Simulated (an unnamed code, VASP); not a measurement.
## InCu2 in VASP and in the unnamed code

The input INCAR:

```
SYSTEM = InCu2
ALGO = Normal
EDIFF = 1E-7
ENCUT = 520
GGA = CA
ISIF = 2
ISMEAR = 1
LASPH = .True.
LCHARG = .True.
LELF = .True.
LREAL = .False.
LVHAR = .True.
LWAVE = .False.
NBANDS = 44
NELM = 80
PREC = Accurate
SIGMA = 0.1
```

Contents of KPOINTS:

```
k-points
0
Gamma
  5 5 3
  0 0 0
```

Contents of POSCAR:

```
InCu2
1.0
    4.2943000000      0.0000000000      0.0000000000
   -2.1471500000      3.7189728900      0.0000000000
    0.0000000000      0.0000000000      5.2328000000
In Cu
2 4
Direct
    0.3533333333      0.6666666667      0.7500000000
    0.6666666667      0.3333333333      0.2500000000
    0.3333333333      0.6666666667      0.2500000000
    0.6666666667      0.3333333333      0.7500000000
    0.0000000000      0.0000000000      0.0000000000
    0.0000000000      0.0000000000      0.5000000000
```

Input for the unnamed code:

```yaml
crystal:
  lattice:
    - [4.2943, 0.0, 0.0]
    - [-2.14715, 3.71897289, 0.0]
    - [0.0, 0.0, 5.2328]
  atoms:
    - { symbol: In, position: [0.35333333333333333, 0.6666666666666666, 0.75] }
    - { symbol: In, position: [0.6666666666666666, 0.3333333333333333, 0.25] }
    - { symbol: Cu, position: [0.3333333333333333, 0.6666666666666666, 0.25] }
    - { symbol: Cu, position: [0.6666666666666666, 0.3333333333333333, 0.75] }
    - { symbol: Cu, position: [0.0, 0.0, 0.0] }
    - { symbol: Cu, position: [0.0, 0.0, 0.5] }
basis:
  ecutwfc: 450.0
kpoints:
  mp_grid:
    grid: [5, 5, 3]
    shift: [0.0, 0.0, 0.0]
hamiltonian:
  xc: lda
scf:
  occupations:
    method: cold
output:
  forces: true
```

Alike in both runs: task single point; functional LDA; k mesh 5 × 5 × 3; no spin polarisation.

|  | VASP | unnamed code |
| --- | --- | --- |
| version | VASP 6.6.1 | unnamed code |
| potentials or method | VASP PAW LDA potentials, release 64 (In_d, Cu), cutoff 520 eV | plane waves, PAW |
| occupations | methfessel-paxton of order 1, width 0.1 eV | cold |
| valence electrons in the cell | 70 | 102 |

VASP gave:

```
gap on the k mesh at the Fermi level (eV) : none
rms of the force components (eV/Å)        : 0.256
```

Which values does the unnamed code return?

gap on the k mesh at the Fermi level (eV): none; rms of the force components (eV/Å): 0.255.

LDA's correlation is that of Perdew and Zunger in VASP and of Perdew and Wang (1992) in the unnamed code. Atom by atom the forces differ by 0.002 eV/Å (rms over components). A gap of «none» marks a metal or a gap that the smearing closes. VASP's potentials hold 70 valence electrons a cell and the unnamed code's 102, so a difference there can come from the potentials and not from the codes.

The k mesh is coarse, so the values compare programs but aren't converged.
